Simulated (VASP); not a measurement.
# Hf2SnSe6 (R-3) in VASP: single point with PBE

Aim: the single point of Hf2SnSe6 with PBE.

All numbers are computed with VASP 6.6.1; they aren't measurements. Logs are shortened: lines on timing, memory, paths and dates and some standing lists are left out, and cuts for length are marked.

## Step 1: The cell of the first run

The structure is trigonal, space group R-3 (No. 148). Conventional cell: a = 6.651 Å, b = 6.651 Å, c = 18.549 Å, α = 90.00°, β = 90.00°, γ = 120.00°. Within 3.6 Å of Hf (site symmetry 3) lie 6 Se at 2.70 Å. Within 3.6 Å of Sn (site symmetry -3) lie 6 Se at 2.70 Å. Se (site symmetry 1) has 2 Hf at 2.70 Å and 1 Sn at 2.70 Å within 3.6 Å.

## Step 2: Single point, PBE

The input, INCAR:

```
SYSTEM = Hf2SnSe6
ALGO = Normal ; EDIFF = 1E-6
ENCUT = 500 ; GGA = PE
GGA_COMPAT = .FALSE. ; ISIF = 2
ISMEAR = 0 ; LASPH = .TRUE.
LCHARG = .TRUE. ; LELF = .TRUE.
LREAL = .FALSE. ; LVHAR = .TRUE.
LWAVE = .FALSE. ; NBANDS = 45
NELM = 120 ; PREC = Accurate
SIGMA = 0.1
```

The input, KPOINTS:

```
k-points
0
G
  3 3 3
  0 0 0
```

The input, POSCAR:

```
Hf2SnSe6
1.0
    3.3256690800      1.9200759400      6.1829367200
   -3.3256690800      1.9200759400      6.1829367200
    0.0000000000     -3.8401518700      6.1829367200
Hf Sn Se
2 1 6
Direct
    0.8333333300      0.8333333300      0.8333333300
    0.1666666700      0.1666666700      0.1666666700
    0.5000000000      0.5000000000      0.5000000000
    0.0836666700      0.4170000000      0.7503333300
    0.4170000000      0.7503333300      0.0836666700
    0.7503333300      0.0836666700      0.4170000000
    0.9163333300      0.5830000000      0.2496666700
    0.2496666700      0.9163333300      0.5830000000
    0.5830000000      0.2496666700      0.9163333300
```

Potentials or basis: VASP PAW PBE potentials, release 64 (Hf_pv, Sn_d, Se).

On the command line:

```
> cat potpaw_PBE.64/Hf_pv/POTCAR potpaw_PBE.64/Sn_d/POTCAR potpaw_PBE.64/Se/POTCAR > POTCAR
> mpirun -np 1 vasp_std > vasp.out
```

OUTCAR:

```text
SYSTEM = Hf2SnSe6
   EDIFF = 1E-6
   ENCUT = 500
   GGA = PE
   ISIF = 2
   ISMEAR = 0
   LASPH = .TRUE.
   LREAL = .FALSE.
   NELM = 120
   PREC = Accurate

 ion  position               nearest neighbor table
   1  0.833  0.833  0.833-   6 2.70   5 2.70   4 2.70   7 2.70   8 2.70   9 2.70   2 3.84   2 3.84
                             2 3.84
   2  0.167  0.167  0.167-   8 2.70   9 2.70   7 2.70   4 2.70   6 2.70   5 2.70   1 3.84   1 3.84
                             1 3.84
   3  0.500  0.500  0.500-   5 2.70   9 2.70   7 2.70   4 2.70   8 2.70   6 2.70
   4  0.084  0.417  0.750-   1 2.70   3 2.70   2 2.70
   5  0.417  0.750  0.084-   1 2.70   3 2.70   2 2.70
   6  0.750  0.084  0.417-   1 2.70   3 2.70   2 2.70
   7  0.916  0.583  0.250-   2 2.70   3 2.70   1 2.70
   8  0.250  0.916  0.583-   2 2.70   3 2.70   1 2.70
   9  0.583  0.250  0.916-   2 2.70   3 2.70   1 2.70

  LATTYP: Found a trigonal (rhomboedric) cell.
 ALAT       =     7.2784251682
 COS(alpha) =     0.5824454523

  Lattice vectors:

 A1 = (   3.3256690800,   1.9200759400,   6.1829367200)
 A2 = (  -3.3256690800,   1.9200759400,   6.1829367200)
 A3 = (   0.0000000000,  -3.8401518700,   6.1829367200)

Analysis of symmetry for initial positions (statically):
=====================================================================
 Subroutine PRICEL returns:
 Original cell was already a primitive cell.

 Routine SETGRP: Setting up the symmetry group for a
 trigonal (rhombohedral) supercell.

 Subroutine GETGRP returns: Found  6 space group operations
 (whereof  6 operations were pure point group operations)
 out of a pool of 12 trial point group operations.

The static configuration has the point symmetry S_6 .

Analysis of symmetry for dynamics (positions and initial velocities):
=====================================================================
 Subroutine PRICEL returns:
 Original cell was already a primitive cell.

 Routine SETGRP: Setting up the symmetry group for a
 trigonal (rhombohedral) supercell.

 Subroutine GETGRP returns: Found  6 space group operations
 (whereof  6 operations were pure point group operations)
 out of a pool of 12 trial point group operations.

The dynamic configuration has the point symmetry S_6 .

 Subroutine INISYM returns: Found  6 space group operations
 (whereof  6 operations are pure point group operations),
 and found     1 'primitive' translations

----------------------------------------------------------------------------------------

                                     Primitive cell

  volume of cell :     236.8882

  direct lattice vectors                    reciprocal lattice vectors
     3.325669080  1.920075940  6.182936720     0.150345686  0.086802123  0.053911814
    -3.325669080  1.920075940  6.182936720    -0.150345686  0.086802123  0.053911814
     0.000000000 -3.840151870  6.182936720     0.000000000 -0.173604245  0.053911814

  length of vectors
     7.278425168  7.278425168  7.278425164     0.181782611  0.181782611  0.181782611

  position of ions in fractional coordinates (direct lattice)
     0.833333330  0.833333330  0.833333330
     0.166666670  0.166666670  0.166666670
     0.500000000  0.500000000  0.500000000
     0.083666670  0.417000000  0.750333330
     0.417000000  0.750333330  0.083666670
     0.750333330  0.083666670  0.417000000
     0.916333330  0.583000000  0.249666670
     0.249666670  0.916333330  0.583000000
     0.583000000  0.249666670  0.916333330

  ion indices of the primitive-cell ions
   primitive index   ion index
                 1           1
                 2           2
                 3           3
                 4           4
                 5           5
                 6           6
                 7           7
                 8           8
                 9           9

----------------------------------------------------------------------------------------

 KPOINTS: k-points

Automatic generation of k-mesh.
 Grid dimensions read from file:
 generate k-points for:    3    3    3

 Generating k-lattice:

  Cartesian coordinates                     Fractional coordinates (reciprocal lattice)
     0.050115229  0.028934041  0.017970605     0.333333333  0.000000000 -0.000000000
    -0.050115229  0.028934041  0.017970605     0.000000000  0.333333333 -0.000000000
     0.000000000 -0.057868082  0.017970605     0.000000000  0.000000000  0.333333333

  Length of vectors
     0.060594204  0.060594204  0.060594204

  Shift w.r.t. Gamma in fractional coordinates (k-lattice)
     0.000000000  0.000000000  0.000000000

 Subroutine IBZKPT returns following result:
 ===========================================

 Found      6 irreducible k-points:

 Following reciprocal coordinates:
            Coordinates               Weight
  0.000000  0.000000  0.000000      1.000000
  0.333333  0.000000  0.000000      6.000000
  0.333333  0.333333  0.000000      6.000000
 -0.333333  0.333333  0.000000      6.000000
  0.333333  0.333333  0.333333      2.000000
 -0.333333  0.333333  0.333333      6.000000
   k-points           NKPTS =      6   k-points in BZ     NKDIM =      6   number of bands    NBANDS=     45
   number of dos      NEDOS =    301   number of ions     NIONS =      9
   total plane-waves  NPLWV = 157464
   dimension x,y,z NGX =    54 NGY =   54 NGZ =   54
   dimension x,y,z NGXF=   108 NGYF=  108 NGZF=  108
   ions per type =               2   1   6
   NGX,Y,Z   is equivalent  to a cutoff of  12.33, 12.33, 12.33 a.u.
   NGXF,Y,Z  is equivalent  to a cutoff of  24.67, 24.67, 24.67 a.u.
 SYSTEM =  Hf2SnSe6
   PREC   = accura    normal or accurate (medium, high low for compatibility)
   ISTART =      0    job   : 0-new  1-cont  2-samecut
   ICHARG =      2    charge: 1-file 2-atom 10-const
   ISPIN  =      1    spin polarized calculation?
   LNONCOLLINEAR =      F non collinear calculations
   LSORBIT =      F    spin-orbit coupling
   LASPH  =      T    aspherical Exc in radial PAW
   ENCUT  =  500.0 eV  36.75 Ry    6.06 a.u.  13.27 13.27 13.27*2*pi/ulx,y,z
   NELM   =    120;   NELMIN=  2; NELMDL= -5     # of ELM steps
   EDIFF  = 0.1E-05   stopping-criterion for ELM
   LREAL  =      F    real-space projection
   EDIFFG = 0.1E-04   stopping-criterion for IOM
   NSW    =      0    number of steps for IOM
   IBRION =     -1    ionic relax: 0-MD 1-quasi-New 2-CG
   NFREE  =      0    steps in history (QN), initial steepest desc. (CG)
   ISIF   =      2    stress and relaxation
   ISYM   =      2    0-nonsym 1-usesym 2-fastsym
   POTIM  = 0.5000    time-step for ionic-motion
   TEBEG  =    0.0;   TEEND  =   0.0 temperature during run
   PSTRESS=    0.0 pullay stress
   NELECT =      70.0000    total number of electrons
   NUPDOWN=      -1.0000    fix difference up-down
   EMIN   =  10.00;   EMAX   =-10.00  energy-range for DOS
   EFERMI =   0.00;   METHOD = LEGACY
   ISMEAR =     0;   SIGMA  =   0.10  broadening in eV -4-tet -1-fermi 0-gaus
   EFERMI_NEDOS =   21; number of points for ismear=-14 and -15
   IALGO  =     38    algorithm
   IMIX   =      4    mixing-type and parameters
     AMIX     =   0.40;   BMIX     =  1.00
     AMIX_MAG =   1.60;   BMIX_MAG =  1.00
  volume/ion in A,a.u.               =      26.32       177.62
  Fermi-wavevector in a.u.,A,eV,Ry     =   1.090418  2.060591 16.177483  1.189011
  Thomas-Fermi vector in A             =   2.226642
   LORBIT       =      0    0 simple, 1 ext, 2 COOP (PROOUT), +10 PAW based schemes
   GGA     = PE    functional components
   LHFCALC =     F    Hartree Fock is set to
   AEXX    =    0.0000 exact exchange contribution
   IVDW    =     0    specifies the selected vdW correction
   LEPSILON=     F    determine dielectric tensor
   LRPA    =     F    only Hartree local field effects (RPA)
 non-spin polarized calculation
 Gauss-broadening in eV      SIGMA  =   0.10
  energy-cutoff  :      500.00
  volume of cell :      236.89
 maximum number of plane-waves:      6022
 NGX is ok and might be reduce to    54

 number of electron      70.0000002 magnetization

 Free energy of the ion-electron system (eV)
  ---------------------------------------------------
  ext. energy  EPLUGINS =         0.00000000
  ---------------------------------------------------
  free energy    TOTEN  =       -53.18482434 eV

  energy without entropy =      -53.17649297  energy(sigma->0) =      -53.18065866

 E-fermi :   3.1701     XC(G=0):  -9.3509

 val. band max:        2.9491475109   @ k =   0.0000   0.0000   0.0000
 cond. band min:       3.2433233591   @ k =  -0.3333   0.3333   0.0000
 fundamental gap:      0.2941758482
 Fermi energy:         3.1701071357

 k-point     1 :       0.0000    0.0000    0.0000
  band No.  band energies     occupation
      1     -28.1346      2.00000
      2     -28.1346      2.00000
      3     -28.1095      2.00000
      4     -28.0939      2.00000
      5     -28.0882      2.00000
      6     -28.0882      2.00000
[... 37 lines left out ...]
     44       7.4878      0.00000
     45       7.4878      0.00000

 k-point     2 :       0.3333    0.0000    0.0000
  band No.  band energies     occupation
      1     -28.1378      2.00000
      2     -28.1270      2.00000
      3     -28.1062      2.00000
      4     -28.0973      2.00000
      5     -28.0960      2.00000
      6     -28.0849      2.00000
[... 37 lines left out ...]
     44       7.4758      0.00000
     45       7.6591      0.00000

 k-point     3 :       0.3333    0.3333    0.0000
  band No.  band energies     occupation
      1     -28.1378      2.00000
      2     -28.1270      2.00000
      3     -28.1062      2.00000
      4     -28.0972      2.00000
      5     -28.0960      2.00000
      6     -28.0849      2.00000
[... 37 lines left out ...]
     44       7.4564      0.00000
     45       7.7389      0.00000

 k-point     4 :      -0.3333    0.3333    0.0000
  band No.  band energies     occupation
      1     -28.1408      2.00000
      2     -28.1119      2.00000
      3     -28.1119      2.00000
      4     -28.1013      2.00000
      5     -28.1012      2.00000
      6     -28.0821      2.00000
[... 37 lines left out ...]
     44       7.5779      0.00000
     45       7.7205      0.00000

 k-point     5 :       0.3333    0.3333    0.3333
  band No.  band energies     occupation
      1     -28.1346      2.00000
      2     -28.1346      2.00000
      3     -28.1095      2.00000
      4     -28.0939      2.00000
      5     -28.0882      2.00000
      6     -28.0882      2.00000
[... 37 lines left out ...]
     44       7.6206      0.00000
     45       7.6207      0.00000

 k-point     6 :      -0.3333    0.3333    0.3333
  band No.  band energies     occupation
      1     -28.1378      2.00000
      2     -28.1270      2.00000
      3     -28.1063      2.00000
      4     -28.0972      2.00000
      5     -28.0960      2.00000
      6     -28.0849      2.00000
[... 37 lines left out ...]
     44       7.3155      0.00000
     45       7.8439      0.00000

------------------------ aborting loop because EDIFF is reached ----------------------------------------

  FORCE on cell =-STRESS in cart. coord.  units (eV):
  Direction    XX          YY          ZZ          XY          YZ          ZX
  --------------------------------------------------------------------------------------
  -------------------------------------------------------------------------------------
  Total        0.8696410      0.8696410      3.5195323      0.0000000      0.0000000      0.0000000
  in kB        5.8817570      5.8817570     23.8041157      0.0000000      0.0000000      0.0000000
  external PRESSURE =      11.8558766 kB  Pullay stress =       0.0000000 kB

 VOLUME and BASIS-vectors are now :
 -----------------------------------------------------------------------------
  energy-cutoff  :      500.00
  volume of cell :      236.89
      direct lattice vectors                 reciprocal lattice vectors
     3.325669080  1.920075940  6.182936720     0.150345686  0.086802123  0.053911814
    -3.325669080  1.920075940  6.182936720    -0.150345686  0.086802123  0.053911814
     0.000000000 -3.840151870  6.182936720     0.000000000 -0.173604245  0.053911814

 POSITION                                       TOTAL-FORCE (eV/Angst)
 -----------------------------------------------------------------------------------
      0.00000      0.00000     15.45734         0.000000      0.000000      0.006848
      0.00000      0.00000      3.09147         0.000000     -0.000000     -0.006848
      0.00000      0.00000      9.27441         0.000000      0.000000     -0.000000
     -1.10856     -1.92008      7.73485        -0.140776     -0.267652     -0.168277
     -1.10856      1.92008      7.73485        -0.161406      0.255742     -0.168277
      2.21711      0.00000      7.73485         0.302182      0.011911     -0.168277
      1.10856      1.92008     10.81396         0.140776      0.267652      0.168277
     -2.21711      0.00000     10.81396        -0.302182     -0.011911      0.168277
      1.10856     -1.92008     10.81396         0.161406     -0.255742      0.168277
 -----------------------------------------------------------------------------------
    total drift:                               -0.000000     -0.000000      0.000000

  FREE ENERGIE OF THE ION-ELECTRON SYSTEM (eV)
  ---------------------------------------------------
  free  energy   TOTEN  =       -53.1848243440 eV

  energy  without entropy=      -53.1764929683  energy(sigma->0) =      -53.18065866
```

Run time: 1.8 min. Hardware: 1 thread of Intel Xeon 8481C, shared host; peak memory 0.41 GiB.

Results:

| Item | Value |
| --- | --- |
| Free energy | -53.1848 eV |
| Pressure | 1.2 GPa |
| Largest force | 0.346 eV/Å |
| Band gap on the k mesh | zero (bands 35 and 36 overlap by 0.02 eV) |

Forces in eV/Å, atoms in the order of the input:
```
Hf   0.000  0.000  0.007
Hf   0.000  0.000 -0.007
Sn   0.000  0.000  0.000
Se  -0.141 -0.268 -0.168
Se  -0.161  0.256 -0.168
Se   0.302  0.012 -0.168
Se   0.141  0.268  0.168
Se  -0.302 -0.012  0.168
Se   0.161 -0.256  0.168
```

Stress tensor (GPa, compression positive):
```
0.59 0.00 0.00
0.00 0.59 0.00
0.00 0.00 2.38
```

Caveat: the k points lie up to 0.38 Å⁻¹ apart; spin-orbit coupling is left out, which moves the levels of the heavy elements.

The gap in the log of VASP goes by the Fermi energy; the results here count the filled bands.